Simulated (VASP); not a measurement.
# Y4Sb2O (P1) in VASP: single point with PBE

Aim: the single point of Y4Sb2O with PBE.

Everything below comes from runs of VASP 6.6.1. Logs are shortened: lines on timing, memory, paths and dates and some standing lists are left out, and cuts for length are marked.

## (1) The cell of the first run

The typed cell holds 7 atoms: a = 4.360 Å, b = 4.684 Å, c = 8.504 Å, α = 74.71°, β = 78.37°, γ = 90.53°.

## (2) Single point, PBE

INCAR

```
SYSTEM = Y4Sb2O
ALGO = Normal ; EDIFF = 1E-6
ENCUT = 520 ; GGA = PE
GGA_COMPAT = .FALSE. ; ISIF = 2
ISMEAR = -1 ; LASPH = .TRUE.
LCHARG = .FALSE. ; LREAL = .FALSE.
LWAVE = .FALSE. ; NBANDS = 39
NELM = 120 ; PREC = Accurate
SIGMA = 0.1
```

KPOINTS

```
k-points
0
G
  4 3 2
  0 0 0
```

POSCAR

```
Y4Sb2O
1.0
   -0.0212090000      4.3580740000      0.1238670000
    4.6839590000     -0.0212090000      0.0232920000
    2.2906830000      1.9520290000     -7.9539300000
Y O Sb
4 1 2
Direct
    0.5077334354     -0.0075234234      0.9986693599
    0.9990319637      0.5070436713      0.9937488956
    0.3652241851      0.3013614739      0.3393661417
    0.6395589939      0.6673082262      0.6679339895
    0.4881794039      0.4961638133      1.0109748220
    0.1519469201      0.1243883700      0.7121232476
    0.8632139019      0.8194786170      0.2953143933
```

Potentials or basis: VASP PAW PBE potentials, release 64 (Y_sv, O, Sb).

Launch:

```bash
cat potpaw_PBE.64/Y_sv/POTCAR potpaw_PBE.64/O/POTCAR potpaw_PBE.64/Sb/POTCAR > POTCAR
mpirun -np 1 vasp_std > vasp.out
```

OUTCAR:

```text
SYSTEM = Y4Sb2O
   EDIFF = 1E-6
   ENCUT = 520
   GGA = PE
   ISIF = 2
   ISMEAR = -1
   LASPH = .TRUE.
   LREAL = .FALSE.
   NELM = 120
   PREC = Accurate

 ion  position               nearest neighbor table
   1  0.508  0.992  0.999-   5 2.30   5 2.39   6 3.08   2 3.14   7 3.15   2 3.18   2 3.20   6 3.26
                             2 3.29   7 3.31   4 3.49   3 3.52   4 3.59   3 3.68
   2  0.999  0.507  0.994-   5 2.17   5 2.20   1 3.14   1 3.18   6 3.20   1 3.20   7 3.23   1 3.29
                             6 3.32   4 3.37   4 3.43   7 3.51   3 3.52   3 3.54
   3  0.365  0.301  0.339-   5 2.64   6 3.00   7 3.14   7 3.19   7 3.27   7 3.28   1 3.52   2 3.52
                             2 3.54   1 3.68   4 3.89   4 4.00   4 4.30
   4  0.640  0.667  0.668-   5 2.75   7 3.01   6 3.07   6 3.19   6 3.22   2 3.37   6 3.40   2 3.43
                             1 3.49   1 3.59   3 3.89   3 4.00   3 4.30
   5  0.488  0.496  0.011-   2 2.17   2 2.20   1 2.30   1 2.39   3 2.64   4 2.75
   6  0.152  0.124  0.712-   3 3.00   4 3.07   1 3.08   4 3.19   2 3.20   4 3.22   1 3.26   2 3.32
                             4 3.40
   7  0.863  0.819  0.295-   4 3.01   3 3.14   1 3.15   3 3.19   2 3.23   3 3.27   3 3.28   1 3.31
                             2 3.51

  LATTYP: Found a triclinic cell.
 ALAT       =     4.3598855312
 B/A-ratio  =     1.4744872339
 C/A-ratio  =     2.0118984174
 COS(alpha) =     0.0017319760
 COS(beta)  =     0.2966903392
 COS(gamma) =     0.6849411229

  Lattice vectors:

 A1 = (  -0.0212090000,   4.3580740000,   0.1238670000)
 A2 = (  -4.7051680000,   4.3792830000,   0.1005750000)
 A3 = (   2.3720670000,   2.3848360000,   8.1010890000)

Analysis of symmetry for initial positions (statically):
=====================================================================
 Subroutine PRICEL returns:
 Original cell was already a primitive cell.

 Routine SETGRP: Setting up the symmetry group for a
 triclinic supercell.

 Subroutine GETGRP returns: Found  1 space group operations
 (whereof  1 operations were pure point group operations)
 out of a pool of  2 trial point group operations.

The static configuration has the point symmetry C_1 .

Analysis of symmetry for dynamics (positions and initial velocities):
=====================================================================
 Subroutine PRICEL returns:
 Original cell was already a primitive cell.

 Routine SETGRP: Setting up the symmetry group for a
 triclinic supercell.

 Subroutine GETGRP returns: Found  1 space group operations
 (whereof  1 operations were pure point group operations)
[... 105 lines left out ...]
   IBRION =     -1    ionic relax: 0-MD 1-quasi-New 2-CG
   NFREE  =      0    steps in history (QN), initial steepest desc. (CG)
   ISIF   =      2    stress and relaxation
   ISYM   =      2    0-nonsym 1-usesym 2-fastsym
   POTIM  = 0.5000    time-step for ionic-motion
   TEBEG  =    0.0;   TEEND  =   0.0 temperature during run
   PSTRESS=    0.0 pullay stress
   NELECT =      60.0000    total number of electrons
   NUPDOWN=      -1.0000    fix difference up-down
   EMIN   =  10.00;   EMAX   =-10.00  energy-range for DOS
   EFERMI =   0.00;   METHOD = LEGACY
   ISMEAR =    -1;   SIGMA  =   0.10  broadening in eV -4-tet -1-fermi 0-gaus
   EFERMI_NEDOS =   21; number of points for ismear=-14 and -15
   IALGO  =     38    algorithm
   IMIX   =      4    mixing-type and parameters
     AMIX     =   0.40;   BMIX     =  1.00
     AMIX_MAG =   1.60;   BMIX_MAG =  1.00
  volume/ion in A,a.u.               =      23.39       157.85
  Fermi-wavevector in a.u.,A,eV,Ry     =   1.171513  2.213838 18.673213  1.372442
  Thomas-Fermi vector in A             =   2.307956
   LORBIT       =      0    0 simple, 1 ext, 2 COOP (PROOUT), +10 PAW based schemes
   GGA     = PE    functional components
   LHFCALC =     F    Hartree Fock is set to
   AEXX    =    0.0000 exact exchange contribution
   IVDW    =     0    specifies the selected vdW correction
   LEPSILON=     F    determine dielectric tensor
   LRPA    =     F    only Hartree local field effects (RPA)
 non-spin polarized calculation
  energy-cutoff  :      520.00
  volume of cell :      163.73
 maximum number of plane-waves:      4440
   NGX = 17   NGY = 17   NGZ = 31

 number of electron      60.0000000 magnetization

 Free energy of the ion-electron system (eV)
  ---------------------------------------------------
  ext. energy  EPLUGINS =         0.00000000
  ---------------------------------------------------
  free energy    TOTEN  =       -48.82849826 eV

  energy without entropy =      -48.65830886  energy(sigma->0) =      -48.74340356

 E-fermi :   6.2231     XC(G=0): -10.3174

 val. band max:        6.1955489372   @ k =   0.2500   0.3333   0.5000
 cond. band min:       6.2257573258   @ k =   0.2500  -0.0000  -0.0000
 fundamental gap:      0.0302083886
 Fermi energy:         6.2231408731

 k-point     1 :       0.0000    0.0000    0.0000
  band No.  band energies     occupation
      1     -36.9807      2.00000
      2     -36.8633      2.00000
      3     -36.5279      2.00000
      4     -36.3114      2.00000
      5     -17.1418      2.00000
      6     -17.0976      2.00000
[... 577 lines left out ...]
     38       8.7492      0.00000
     39       9.2066      0.00000

------------------------ aborting loop because EDIFF is reached ----------------------------------------

  FORCE on cell =-STRESS in cart. coord.  units (eV):
  Direction    XX          YY          ZZ          XY          YZ          ZX
  --------------------------------------------------------------------------------------
  -------------------------------------------------------------------------------------
  Total        0.2485270      7.5788498      4.3626080      0.1666668     -1.6124807     -0.6338270
  in kB        2.4319217     74.1616450     42.6896161      1.6308916    -15.7786770     -6.2022146
  external PRESSURE =      39.7610609 kB  Pullay stress =       0.0000000 kB

 VOLUME and BASIS-vectors are now :
 -----------------------------------------------------------------------------
  energy-cutoff  :      520.00
  volume of cell :      163.73
      direct lattice vectors                 reciprocal lattice vectors
    -0.021209000  4.358074000  0.123867000     0.000752620  0.227867211  0.056139219
     4.683959000 -0.021209000  0.023292000     0.213186978 -0.000702641  0.061224101
     2.290683000  1.952029000 -7.953930000     0.000636010  0.003546531 -0.124670468

 POSITION                                       TOTAL-FORCE (eV/Angst)
 -----------------------------------------------------------------------------------
      6.92559      4.14112     -7.85734         0.454661     -0.119786     -0.280719
      4.63015      6.28293     -7.76865        -0.521671      0.003353     -0.241362
      2.18120      2.24773     -2.64704         0.046196     -0.261418      0.019004
      4.64211      4.07692     -5.21794        -0.350212      0.391854      0.359145
      2.33880      2.13842     -0.01527        -0.440218      0.307775      0.043164
      2.21066      2.04964     -5.64246         0.445276     -0.697635     -0.379532
      4.49657      4.32103     -2.22290         0.365968      0.375857      0.480300
 -----------------------------------------------------------------------------------
    total drift:                                0.000128      0.000480      0.000098

  FREE ENERGIE OF THE ION-ELECTRON SYSTEM (eV)
  ---------------------------------------------------
  free  energy   TOTEN  =       -48.8284982597 eV

  energy  without entropy=      -48.6583088579  energy(sigma->0) =      -48.74340356
```

Run time: 61 s. Hardware: 1 thread of Intel Xeon 8481C, shared host; peak memory 0.31 GiB.

Results:

| Property | Result |
| --- | --- |
| Free energy | -48.8285 eV |
| Pressure | 4.0 GPa |
| Largest force | 0.910 eV/Å |
| Band gap on the k mesh | zero (bands 30 and 31 overlap by 0.85 eV) |

Forces on the atoms (eV/Å):
```
Y    0.455 -0.120 -0.281
Y   -0.522  0.003 -0.241
Y    0.046 -0.261  0.019
Y   -0.350  0.392  0.359
O   -0.440  0.308  0.043
Sb   0.445 -0.698 -0.380
Sb   0.366  0.376  0.480
```

Caveat: the k points lie up to 0.46 Å⁻¹ apart, too coarse for converged energies and pressures of a metal; spin-orbit coupling is left out, which moves the levels of the heavy elements.

The gap in the log of VASP goes by the Fermi energy; the results here count the filled bands.